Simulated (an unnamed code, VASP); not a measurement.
SnO2 in VASP and in the unnamed code

```xyz
6
Lattice="-1.9995 2.1995 5.1021 1.9995 -2.1995 5.1021 1.9995 2.1995 -5.1021" Properties=species:S:1:pos:R:3 pbc="T T T"
Sn    0.0000    2.1995    2.5510
Sn    0.0000    0.0000    0.0000
O     0.0000    0.0000    8.1263
O     0.0000    2.1995    4.6290
O     0.0000    0.0000    2.0779
O     0.0000    2.1995    0.4731
```

Change from the starting cell: strain +0.1000 x Voigt [0, 1, 0, 0, 0, 0], atoms carried along.

Alike in both runs: task single point; functional r2SCAN; k mesh 10 × 10 × 10; occupations gaussian, width 0.05 eV; no spin polarisation.

```csv
,VASP,unnamed code
version,VASP 6.6.1,unnamed code
potentials or method,"VASP PAW PBE potentials, release 64 (Sn_d, O)","scalar-relativistic, plane waves, PAW"
plane-wave cutoff (eV),520,500
valence electrons in the cell,52,52
```

The unnamed code gave:

```
gap on the k mesh at the Fermi level (eV)                     : 1.48
least direct gap on the mesh (eV)                             : 1.54
pressure (GPa)                                                : -11.1
traceless stress, the component that is largest in VASP (GPa) : -11.62
rms of the force components (eV/Å)                            : 0.570
```

**Question.** Which values does VASP return?

**Answer.** gap on the k mesh at the Fermi level (eV): 1.48; least direct gap on the mesh (eV): 1.55; pressure (GPa): -10.4; traceless stress, the component that is largest in VASP (GPa): -12.11; rms of the force components (eV/Å): 0.568.

VASP's potentials were made for PBE, not for r2SCAN. Atom by atom the forces differ by 0.028 eV/Å (rms over components). With one functional, cell and mesh, what is left measures potentials, basis and numerics.

Run times:

|  | VASP | unnamed code |
| --- | --- | --- |
| wall time | not given | 47 s |
| run on | 1 core | 1 thread |
| processor | virtual AMD Turin | Intel Xeon at 2.7 GHz |
| launch command | `mpirun -np 1 vasp_std > vasp.out` | `dft run input.yaml --threads 1 --pin off --max-ram 2560MiB --backend cpu --events-out ev --progress --plain --runs-dir out` |

Each time is that of a single run on a shared host, so it is rough. A run may also have computed things that aren't shown. The unnamed code was a development build.
